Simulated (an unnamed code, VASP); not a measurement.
# Ni: VASP beside the unnamed code

The input INCAR:

```
SYSTEM = Ni
PREC = Accurate
ENCUT = 600
EDIFF = 1E-6
ISMEAR = 0
SIGMA = 0.1
LREAL = .FALSE.
LASPH = .TRUE.
NELM = 150
ALGO = Normal
ISIF = 3
LWAVE = .FALSE.
LCHARG = .FALSE.
ISPIN = 2
MAGMOM = 0.66
LORBIT = 11
LMAXMIX = 4
GGA = PE
IBRION = 2
NSW = 100
EDIFFG = -0.01
```

Contents of KPOINTS:

```
regular mesh
0
G
  28 28 28
  0 0 0
```

File POSCAR:

```
Ni
1.0
   -1.4009946613      1.4009946613      1.4009946613
    1.4009946613     -1.4009946613      1.4009946613
    1.4009946613      1.4009946613     -1.4009946613
Ni
1
Direct
    0.0000000000      0.0000000000      0.0000000000
```

Input for the unnamed code:

```yaml
crystal:
  lattice:
    - [-1.4009946613, 1.4009946613, 1.4009946613]
    - [1.4009946613, -1.4009946613, 1.4009946613]
    - [1.4009946613, 1.4009946613, -1.4009946613]
  atoms:
    - { symbol: Ni, position: [0.0, 0.0, 0.0], spin: 0.66 }
basis:
  ecutwfc: 420
kpoints:
  mp_grid: { grid: [28, 28, 28] }
hamiltonian:
  xc: pbe
scf:
  occupations: { method: gaussian, width: 0.1 }
output:
  forces: true
  stress: true
  eigenvalues: true
  populations: true
magnetization:
  spin_polarized: true
relax:
  adjacent_minimum: "off"
  f_tol: 0.01
  max_steps: 80
  cell: { stress_tol: 0.05 }
```

Alike in both runs: task relaxation of cell and atoms; functional PBE; k mesh 28 × 28 × 28; occupations gaussian, width 0.1 eV; collinear spin.

|  | VASP | unnamed code |
| --- | --- | --- |
| version | VASP 6.6.1 | unnamed code |
| potentials or method | VASP PAW PBE potentials, release 64 (Ni) | scalar-relativistic, plane waves, PAW |
| plane-wave cutoff (eV) | 600 | 420 |
| valence electrons in the cell | 10 | 18 |

The unnamed code gave:

- gap on the k mesh at the Fermi level, each at its own relaxed structure (eV): none
- net moment per atom (μB): 0.57
- size of the moment on the site where the two differ most (μB): 0.60
- relaxed volume (Å³/atom): 10.99
- relaxed length of the cell vector where the two differ most in proportion (Å): 2.426

Q: What did VASP give for the same quantities?

A: gap on the k mesh at the Fermi level, each at its own relaxed structure (eV): none; net moment per atom (μB): 0.56; size of the moment on the site where the two differ most (μB): 0.57; relaxed volume (Å³/atom): 10.98; relaxed length of the cell vector where the two differ most in proportion (Å): 2.425.

Site moments also hang on the region over which each program counts them. A gap of «none» marks a metal or a gap that the smearing closes. VASP's potentials hold 10 valence electrons a cell and the unnamed code's 18, so a difference there can come from the potentials and not from the codes.
